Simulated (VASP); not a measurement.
Write the native input for VASP 6.6.1 that does the following.

* Task: single point
* Functional: PBE
* Potentials or basis: VASP PAW PBE potentials, release 64 (Nd_3, Si, I), 4f in core
* Cutoff: 500 eV
* k mesh: 12 × 12 × 4
* Occupations: gaussian, width 0.1 eV
* Spin: no spin polarisation
* Dipole correction: no
* Mended: yes
* Further INCAR settings: ALGO = Normal; EDIFF = 1e-06; NBANDS = 33

The structure of Nd3Si2I lies in POSCAR:

```
Nd3Si2I
1.0
    4.3114836616      0.0000000000      0.0000000000
   -2.1557418308      3.7338543790      0.0000000000
    0.0000000000      0.0000000000     11.2298464660
Nd Si I
3 2 1
Direct
    0.3333333333      0.6666666667      0.2088741200
    0.0000000000      0.0000000000      0.5000000000
    0.6666666667      0.3333333333      0.7911258800
    0.3333333333      0.6666666667      0.6579676222
    0.6666666667      0.3333333333      0.3420323778
    0.0000000000      0.0000000000      0.0000000000
```

These files were run (other wordings do the same):

INCAR

```
PREC = Accurate
ENCUT = 500
EDIFF = 1E-6
ISMEAR = 0
SIGMA = 0.1
LREAL = F
LASPH = T
NELM = 200
ALGO = Normal
ISIF = 2
LWAVE = F
LCHARG = F
GGA = PE
NBANDS = 33
GGA_COMPAT = F
LMAXMIX = 6
```

KPOINTS

```
regular mesh
0
Gamma
  12 12 4
```

Potentials or basis: VASP PAW PBE potentials, release 64 (Nd_3, Si, I), 4f in core.

Run with:

```console
$ cat potpaw_PBE.64/Nd_3/POTCAR potpaw_PBE.64/Si/POTCAR potpaw_PBE.64/I/POTCAR > POTCAR
$ mpirun -np 1 vasp_std > vasp.out
```

It gave:

* Pressure: 0.2 GPa
* Largest force: 0.006 eV/Å
* Band gap on the k mesh: zero (bands 24 and 25 overlap by 0.21 eV)

Caveat: spin-orbit coupling is left out, which moves the levels of the heavy elements; the 4f electrons are frozen in the core, so they carry no moment and show no levels; the run has no spin polarisation.

It took 2.9 min on 1 thread of Intel(R) Xeon(R) 6975P-C (Granite Rapids) (shared host), peak memory 0.51 GiB.
